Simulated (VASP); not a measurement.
# In16CO24 (a cell with a defect) in VASP: notebook

In16CO24 (a cell with a defect) is run at these levels: PBE; tasks: single point.

All numbers are computed with VASP 6.6.1; they aren't measurements. Logs are shortened: lines on timing, memory, paths and dates and some standing lists are left out, and cuts for length are marked.

### Step 1. The cell of the first run

The cell holds a defect, 41 atoms: a = 8.910 Å, b = 8.910 Å, c = 8.910 Å, α = 109.47°, β = 109.47°, γ = 109.47°.

### Step 2. Single point, PBE

INCAR reads:

```
SYSTEM = In16CO24
PREC     = Accurate       ! precision mode
ENCUT    = 520            ! plane-wave cutoff, eV
EDIFF    = 1E-6           ! SCF threshold, eV
ISMEAR   = -1             ! smearing method
SIGMA    = 0.01           ! smearing width, eV
LREAL    = Auto         
LASPH    = .True.         ! aspherical terms in the spheres
NELM     = 120            ! most SCF steps
ALGO     = Normal         ! electronic algorithm
ISIF     = 2              ! what is computed and relaxed
LWAVE    = .False.        ! write WAVECAR
LCHARG   = .True.         ! write CHGCAR
GGA      = PE             ! functional
LELF     = .True.         ! ELF
LVHAR    = .True.       
NBANDS   = 204            ! bands
GGA_COMPAT= .False.
```

KPOINTS reads:

```
regular mesh
0
Gamma
  1 1 1
  0 0 0
```

POSCAR reads:

```
In16CO24
1.0
   -5.1442825100      5.1442825100      5.1442825100
    5.1442825100     -5.1442825100      5.1442825100
    5.1442825100      5.1442825100     -5.1442825100
In O C
16 24 1
Direct
    0.2819183233      0.5385465310      0.7512890267
    0.7217984224      0.4674533320      0.2547649740
    0.0103706396      0.5009978544      0.0044379367
    0.0050810779      0.0067239698      0.5080999138
    0.7550676878      0.2859127579      0.5433559480
    0.2289608896      0.7030354560      0.4543736654
    0.8090587933      0.0591439135      0.7780315316
    0.2175776695      0.9590697032      0.2517714565
    0.5374151778      0.7478405380      0.2770225969
    0.7690860664      0.8028266317      0.0615872086
    0.5109894324      0.0021537503      0.0231566792
    0.4619254474      0.4414535935      0.4473545136
    0.2565664886      0.2106126555      0.9635311611
    0.4634270173      0.2095465204      0.7180488227
    0.9742655055      0.2561458274      0.2365549516
    0.0051171373      0.7468361220      0.7889976867
    0.5007267768      0.7172643596      0.5069473721
    0.7569898217      0.5384651785      0.5345924324
    0.5146829504      0.2274068342      0.9732489400
    0.7804543184      0.7316705474      0.2763927714
    0.2283789815      0.4471993899      0.4723519743
    0.2664965420     -0.0090457707      0.0391503576
    0.4569921064      0.4590196000      0.2146029107
    0.9441133901      0.7157529729      0.9964780297
    0.7415329529      0.2388324315      0.2926358529
    0.9613994742      0.5003404255      0.2316764287
    0.2271518910      0.9493082836      0.5080616189
    0.0600752388      0.2783300678      0.0196821422
    0.0427392935      0.5093766711      0.7659971031
    0.7535713664      1.0188806680      1.0141694182
    0.2768954654      0.7351762841      0.2293493792
    1.0036129412      0.9602117478      0.7319321971
    0.7386461557      0.2725902975      0.7819626920
    0.3591407541      0.7976770312      0.7372059160
    0.2575456339      0.2859392922      0.7427405071
    0.4941961284      0.7447253320      0.0284700538
    0.0309957705      0.0520086133      0.2925449753
    0.7617951565      0.0318476872      0.4999089756
    0.6014912661      0.6784234717      0.7446698335
    0.4642438465      0.2181187557      0.4722781059
    0.5984924028      0.7935086170      0.6880886680
```

Potentials or basis: VASP PAW PBE potentials, release 64 (In_d, O, C).

The run is started by

```
$ cat potpaw_PBE.64/In_d/POTCAR potpaw_PBE.64/O/POTCAR potpaw_PBE.64/C/POTCAR > POTCAR
$ mpirun -np 1 vasp_gam > vasp.out
```

OUTCAR:

```text
SYSTEM = In16CO24
   PREC = Accurate
   ENCUT = 520
   EDIFF = 1E-6
   ISMEAR = -1
   LREAL = Auto
   LASPH = .True.
   NELM = 120
   ISIF = 2
   GGA = PE

 ion  position               nearest neighbor table
   1  0.282  0.539  0.751-  29 2.11  36 2.14  35 2.16  21 2.16  34 2.24  39 2.73  11 3.39   6 3.40
                            16 3.58  10 3.59  12 3.59  14 3.77  15 3.77   3 3.83   9 3.85   5 3.86
   2  0.722  0.467  0.255-  26 2.15  20 2.16  25 2.23  19 2.23  23 2.24  18 2.24  12 3.30  15 3.39
                            11 3.39   9 3.41  13 3.42   5 3.45   6 3.72  16 3.89  10 3.89  14 3.91
   3  0.010  0.501  0.004-  31 2.18  33 2.18  24 2.20  28 2.21  26 2.21  29 2.26   7 3.22   6 3.28
                             8 3.35  16 3.36   5 3.37  15 3.48   1 3.83   9 3.84  13 3.92   2 3.93
   4  0.005  0.007  0.508-  37 2.16  32 2.17  27 2.20  20 2.21  38 2.23  35 2.30  10 3.26  13 3.33
                            14 3.34   9 3.41   7 3.41   8 3.43  15 3.80   5 3.86   6 3.86   1 3.88
   5  0.755  0.286  0.543-  25 2.08  38 2.19  33 2.22  29 2.25  40 2.26  18 2.27  12 3.34  16 3.36
                             3 3.37   7 3.39  14 3.44   2 3.45  11 3.80  15 3.84   4 3.86   1 3.86
   6  0.229  0.703  0.454-  27 2.09  34 2.10  26 2.11  17 2.26  31 2.27  21 2.34  41 2.89  15 3.26
                             3 3.28   8 3.35   1 3.40   9 3.58  12 3.60  14 3.69   2 3.72   4 3.86
   7  0.809  0.059  0.778-  28 2.13  41 2.13  33 2.19  32 2.28  38 2.28  30 2.42  17 2.78   3 3.22
                            13 3.31  15 3.38   5 3.39   4 3.41   9 3.68  14 3.70  16 3.76  10 3.95
   8  0.218  0.959  0.252-  22 2.16  37 2.17  40 2.18  31 2.19  27 2.29  24 2.30  10 3.31   3 3.35
                             6 3.35  16 3.37  14 3.40   4 3.43  12 3.53  11 3.81   9 3.89   5 3.94
   9  0.537  0.748  0.277-  36 2.11  31 2.17  20 2.22  38 2.23  23 2.24  17 2.27  10 3.28   2 3.41
                             4 3.41  12 3.53   6 3.58   7 3.68  11 3.70   3 3.84   1 3.85   8 3.89
  10  0.769  0.803  0.062-  24 2.12  30 2.14  20 2.19  37 2.22  36 2.22  39 2.33   4 3.26   9 3.28
                             8 3.31  15 3.33  11 3.34   1 3.59  16 3.72   2 3.89   7 3.95   3 3.97
  11  0.511  0.002  0.023-  34 2.15  30 2.15  19 2.19  22 2.20  25 2.21  36 2.27  10 3.34  15 3.38
                             2 3.39   1 3.39  13 3.40  16 3.68   9 3.70  14 3.75   5 3.80   8 3.81
  12  0.462  0.441  0.447-  40 2.08  23 2.12  21 2.18  17 2.21  18 2.22  39 2.31  41 2.67   2 3.30
                             5 3.34   9 3.53  13 3.53   8 3.53  15 3.58   1 3.59   6 3.60  14 3.66
  13  0.257  0.211  0.964-  23 2.12  28 2.18  32 2.19  19 2.22  35 2.28  22 2.29  14 3.30   7 3.31
                             4 3.33  11 3.40   2 3.42  16 3.43  12 3.53   3 3.92   9 3.93   8 3.96
  14  0.463  0.210  0.718-  19 2.10  27 2.13  33 2.14  35 2.21  40 2.22  13 3.30   4 3.34   8 3.40
                             5 3.44  12 3.66   6 3.69   7 3.70  11 3.75   1 3.77   2 3.91   3 3.98
  15  0.974  0.256  0.237-  30 2.03  21 2.08  37 2.21  26 2.23  25 2.26  28 2.34   6 3.26  10 3.33
                             7 3.38  11 3.38   2 3.39   3 3.48  12 3.58   1 3.77   4 3.80   5 3.84
  16  0.005  0.747  0.789-  32 2.13  18 2.14  24 2.17  29 2.20  22 2.25   5 3.36   3 3.36   8 3.37
                            13 3.43   1 3.58  11 3.68  10 3.72   7 3.76   2 3.89   4 3.94  12 4.00
  17  0.501  0.717  0.507-  41 1.33  12 2.21   6 2.26   9 2.27   7 2.78
  18  0.757  0.538  0.535-  16 2.14  12 2.22   2 2.24   5 2.27
  19  0.515  0.227  0.973-  14 2.10  11 2.19  13 2.22   2 2.23
  20  0.780  0.732  0.276-   2 2.16  10 2.19   4 2.21   9 2.22
  21  0.228  0.447  0.472-  15 2.08   1 2.16  12 2.18   6 2.34
  22  0.266  0.991  0.039-   8 2.16  11 2.20  16 2.25  13 2.29
  23  0.457  0.459  0.215-  12 2.12  13 2.12   9 2.24   2 2.24
[... 8 lines left out ...]
  32  0.004  0.960  0.732-  16 2.13   4 2.17  13 2.19   7 2.28
  33  0.739  0.273  0.782-  14 2.14   3 2.18   7 2.19   5 2.22
  34  0.359  0.798  0.737-   6 2.10  11 2.15   1 2.24
  35  0.258  0.286  0.743-   1 2.16  14 2.21  13 2.28   4 2.30
  36  0.494  0.745  0.028-   9 2.11   1 2.14  10 2.22  11 2.27
  37  0.031  0.052  0.293-   4 2.16   8 2.17  15 2.21  10 2.22
  38  0.762  0.032  0.500-   5 2.19   9 2.23   4 2.23   7 2.28
  39  0.601  0.678  0.745-  41 1.29  12 2.31  10 2.33   1 2.73
  40  0.464  0.218  0.472-  12 2.08   8 2.18  14 2.22   5 2.26
  41  0.598  0.794  0.688-  39 1.29  17 1.33   7 2.13  12 2.67   6 2.89

  LATTYP: Found a body centered cubic cell.
 ALAT       =    10.2885650200

  Lattice vectors:

 A1 = (  -5.1442825100,   5.1442825100,   5.1442825100)
 A2 = (   5.1442825100,  -5.1442825100,   5.1442825100)
 A3 = (   5.1442825100,   5.1442825100,  -5.1442825100)

Analysis of symmetry for initial positions (statically):
=====================================================================
 Subroutine PRICEL returns:
 Original cell was already a primitive cell.

 Routine SETGRP: Setting up the symmetry group for a
 body centered cubic supercell.

 Subroutine GETGRP returns: Found  1 space group operations
 (whereof  1 operations were pure point group operations)
 out of a pool of 48 trial point group operations.

The static configuration has the point symmetry C_1 .

Analysis of symmetry for dynamics (positions and initial velocities):
[... 130 lines left out ...]
     0.097195284  0.000000000  0.097195284     0.000000000  1.000000000  0.000000000
     0.097195284  0.097195284  0.000000000     0.000000000  0.000000000  1.000000000

  Length of vectors
     0.137454889  0.137454889  0.137454889

  Shift w.r.t. Gamma in fractional coordinates (k-lattice)
     0.000000000  0.000000000  0.000000000

 Subroutine IBZKPT returns following result:
 ===========================================

 Found      1 irreducible k-points:

 Following reciprocal coordinates:
            Coordinates               Weight
  0.000000  0.000000  0.000000      1.000000
   k-points           NKPTS =      1   k-points in BZ     NKDIM =      1   number of bands    NBANDS=    204
   number of dos      NEDOS =    301   number of ions     NIONS =     41
   total plane-waves  NPLWV = 343000
   dimension x,y,z NGX =    70 NGY =   70 NGZ =   70
   dimension x,y,z NGXF=   140 NGYF=  140 NGZF=  140
   ions per type =              16  24   1
   NGX,Y,Z   is equivalent  to a cutoff of  13.06, 13.06, 13.06 a.u.
   NGXF,Y,Z  is equivalent  to a cutoff of  26.12, 26.12, 26.12 a.u.
 SYSTEM =  In16CO24
   PREC   = accura    normal or accurate (medium, high low for compatibility)
   ISTART =      0    job   : 0-new  1-cont  2-samecut
   ICHARG =      2    charge: 1-file 2-atom 10-const
   ISPIN  =      1    spin polarized calculation?
   LNONCOLLINEAR =      F non collinear calculations
   LSORBIT =      F    spin-orbit coupling
   LASPH  =      T    aspherical Exc in radial PAW
   ENCUT  =  520.0 eV  38.22 Ry    6.18 a.u.  16.57 16.57 16.57*2*pi/ulx,y,z
   NELM   =    120;   NELMIN=  2; NELMDL= -5     # of ELM steps
   EDIFF  = 0.1E-05   stopping-criterion for ELM
   LREAL  =      T    real-space projection
   EDIFFG = 0.1E-04   stopping-criterion for IOM
   NSW    =      0    number of steps for IOM
[... 5 lines left out ...]
   TEBEG  =    0.0;   TEEND  =   0.0 temperature during run
   PSTRESS=    0.0 pullay stress
   NELECT =     356.0000    total number of electrons
   NUPDOWN=      -1.0000    fix difference up-down
   EMIN   =  10.00;   EMAX   =-10.00  energy-range for DOS
   EFERMI =   0.00;   METHOD = LEGACY
   ISMEAR =    -1;   SIGMA  =   0.01  broadening in eV -4-tet -1-fermi 0-gaus
   EFERMI_NEDOS =   21; number of points for ismear=-14 and -15
   IALGO  =     38    algorithm
   IMIX   =      4    mixing-type and parameters
     AMIX     =   0.40;   BMIX     =  1.00
     AMIX_MAG =   1.60;   BMIX_MAG =  1.00
  volume/ion in A,a.u.               =      13.28        89.63
  Fermi-wavevector in a.u.,A,eV,Ry     =   1.420845  2.685008 27.467447  2.018800
  Thomas-Fermi vector in A             =   2.541717
   LORBIT       =      0    0 simple, 1 ext, 2 COOP (PROOUT), +10 PAW based schemes
   GGA     = PE    functional components
   LHFCALC =     F    Hartree Fock is set to
   AEXX    =    0.0000 exact exchange contribution
   IVDW    =     0    specifies the selected vdW correction
   LEPSILON=     F    determine dielectric tensor
   LRPA    =     F    only Hartree local field effects (RPA)
 non-spin polarized calculation
  energy-cutoff  :      520.00
  volume of cell :      544.55
 maximum number of plane-waves:      7314
 NGX is ok and might be reduce to    70
   NGX = 33   NGY = 33   NGZ = 33

 number of electron     356.0000015 magnetization

 Free energy of the ion-electron system (eV)
  ---------------------------------------------------
  ext. energy  EPLUGINS =         0.00000000
  ---------------------------------------------------
  free energy    TOTEN  =      -227.68162298 eV

  energy without entropy =     -227.68162298  energy(sigma->0) =     -227.68162298

 E-fermi :   6.9444     XC(G=0): -10.8576

 val. band max:        6.6888003077   @ k =   0.0000   0.0000   0.0000
 cond. band min:       8.8418242418   @ k =   0.0000   0.0000   0.0000
 fundamental gap:      2.1530239341
 Fermi energy:         6.9443922407

 k-point     1 :       0.0000    0.0000    0.0000
  band No.  band energies     occupation
      1     -16.6443      2.00000
      2     -14.1502      2.00000
      3     -12.4627      2.00000
      4     -12.1601      2.00000
      5     -12.0338      2.00000
      6     -11.9842      2.00000
[... 182 lines left out ...]
    189      10.5504      0.00000
    190      10.6418      0.00000
 [bands above 190 left out]

------------------------ aborting loop because EDIFF is reached ----------------------------------------

  FORCE on cell =-STRESS in cart. coord.  units (eV):
  Direction    XX          YY          ZZ          XY          YZ          ZX
  --------------------------------------------------------------------------------------
  -------------------------------------------------------------------------------------
  Total       32.6077333     29.9794197     22.7904163      5.4386275      3.3503923      4.5018586
  in kB       95.9393494     88.2062546     67.0545755     16.0016760      9.8576142     13.2454895
  external PRESSURE =      83.7333932 kB  Pullay stress =       0.0000000 kB

 VOLUME and BASIS-vectors are now :
 -----------------------------------------------------------------------------
  energy-cutoff  :      520.00
  volume of cell :      544.55
      direct lattice vectors                 reciprocal lattice vectors
    -5.144282510  5.144282510  5.144282510     0.000000000  0.097195284  0.097195284
     5.144282510 -5.144282510  5.144282510     0.097195284  0.000000000  0.097195284
     5.144282510  5.144282510 -5.144282510     0.097195284  0.097195284  0.000000000

 POSITION                                       TOTAL-FORCE (eV/Angst)
 -----------------------------------------------------------------------------------
      5.18501      2.54467      0.35586         0.083822     -0.098662      0.089866
      0.00216      2.61901      4.80726         0.030916     -0.007694      0.010353
      2.54676     -2.50109      2.60779         0.048582      0.020090      0.044050
      2.62226      2.60536     -2.55308         0.036296      0.000039      0.020663
      0.38171      5.20864      2.55992        -0.007163      0.041808     -0.007836
      4.77620     -0.10135      2.45703         0.207582     -0.003647     -0.172698
[... 33 lines left out ...]
      1.16340      3.69567      1.08073        -0.102554      0.108426     -0.059991
      4.54294      2.53650      3.62112        -0.659396     -0.157642      0.564673
 -----------------------------------------------------------------------------------
    total drift:                               -0.021720     -0.041349     -0.016279

  FREE ENERGIE OF THE ION-ELECTRON SYSTEM (eV)
  ---------------------------------------------------
  free  energy   TOTEN  =      -227.6816229778 eV

  energy  without entropy=     -227.6816229778  energy(sigma->0) =     -227.68162298
```

Wall time 4.3 min (1 thread of Intel Xeon Platinum 8488C (Sapphire Rapids), shared host); peak memory 0.68 GiB.

Results:

```yaml
Free_energy: -227.6816 eV
Pressure: 8.4 GPa
Largest_force: 0.882 eV/Å
Band_gap_on_the_k_mesh: 2.15 eV
```

Forces in eV/Å, atoms in the order of the input:
```
In   0.084 -0.099  0.090
In   0.031 -0.008  0.010
In   0.049  0.020  0.044
In   0.036  0.000  0.021
In  -0.007  0.042 -0.008
In   0.208 -0.004 -0.173
In   0.232  0.155 -0.008
In  -0.025  0.005 -0.058
In   0.057  0.032  0.043
In   0.003 -0.085  0.065
In  -0.160 -0.107  0.058
In  -0.255 -0.026 -0.229
In   0.016  0.001  0.055
In   0.057 -0.013  0.023
In   0.071  0.007 -0.037
In  -0.050  0.045  0.091
O   -0.013  0.102 -0.138
O    0.005 -0.004 -0.017
O    0.082 -0.025  0.051
O   -0.007  0.013  0.027
O   -0.139  0.040  0.024
O    0.068  0.042  0.025
O    0.126 -0.048  0.054
O    0.006  0.016  0.024
O   -0.029 -0.038 -0.067
O    0.031 -0.015 -0.019
O    0.035 -0.082  0.075
O    0.085  0.091  0.127
O    0.024  0.023 -0.075
O   -0.088 -0.140  0.234
O    0.056  0.228 -0.075
O    0.023  0.015  0.011
O    0.068  0.024 -0.003
O    0.270 -0.371 -0.746
O    0.072 -0.059  0.059
O   -0.041  0.064  0.077
O    0.026 -0.012  0.008
O    0.051  0.050 -0.089
O   -0.294  0.168 -0.058
O   -0.103  0.108 -0.060
C   -0.659 -0.158  0.565
```

Stress tensor (GPa, compression positive):
```
9.59 1.60 1.32
1.60 8.82 0.99
1.32 0.99 6.71
```

Caveat: the k points lie up to 0.86 Å⁻¹ apart; spin-orbit coupling is left out, which moves the levels of the heavy elements.

(Continued in part 2 of 2.)
